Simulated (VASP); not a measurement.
A run of VASP 6.6.1 is set up as follows.

Contents of INCAR:

```
  PREC = Accurate
  ENCUT = 500
  EDIFF = 1E-6
  ISMEAR = 0
  SIGMA = 0.1
  LREAL = False
  LASPH = True
  NELM = 120
  ALGO = Normal
  ISIF = 2
  LWAVE = False
  LCHARG = False
  GGA = PE
  NBANDS = 25
  GGA_COMPAT = False
```

The input KPOINTS:

```
Automatic mesh
0
Gamma
  12 12 8
```

File POSCAR:

```
Ta2Si3
1.0
    4.5491960366     -1.8097172189      0.0099967157
    4.5491960366      1.8097172189      0.0099967157
   -1.6503818947      0.0000000000      4.8989356129
Ta Si
2 3
Direct
    0.3781184514      0.3781184514      0.2064007274
    0.6218815486      0.6218815486      0.7935992726
    0.0000000000      0.0000000000      0.0000000000
    0.3112338352      0.3112338352      0.6638585537
    0.6887661648      0.6887661648      0.3361414463
```

Potentials or basis: VASP PAW PBE potentials, release 64 (Ta_pv, Si).

Command:

```bash
$ cat potpaw_PBE.64/Ta_pv/POTCAR potpaw_PBE.64/Si/POTCAR > POTCAR
$ mpirun -np 1 vasp_std > vasp.out
```

Predict the pressure.

0.1 GPa.

Estimate the band gap on the k mesh.

zero (bands 17 and 18 overlap by 1.26 eV).

Predict the largest force.

0.009 eV/Å.

Forces in eV/Å, atoms in the order of the input:
```
Ta  -0.002  0.000  0.007
Ta   0.002  0.000 -0.007
Si   0.000  0.000  0.000
Si  -0.004  0.000 -0.008
Si   0.004  0.000  0.008
```

Caveat: spin-orbit coupling is left out, which moves the levels of the heavy elements.

Time and hardware: the PBE single point behind this (5 atoms in its input) took 8.3 min of wall time on one MPI rank of virtual AMD Turin. The host was shared, so the time is rough.
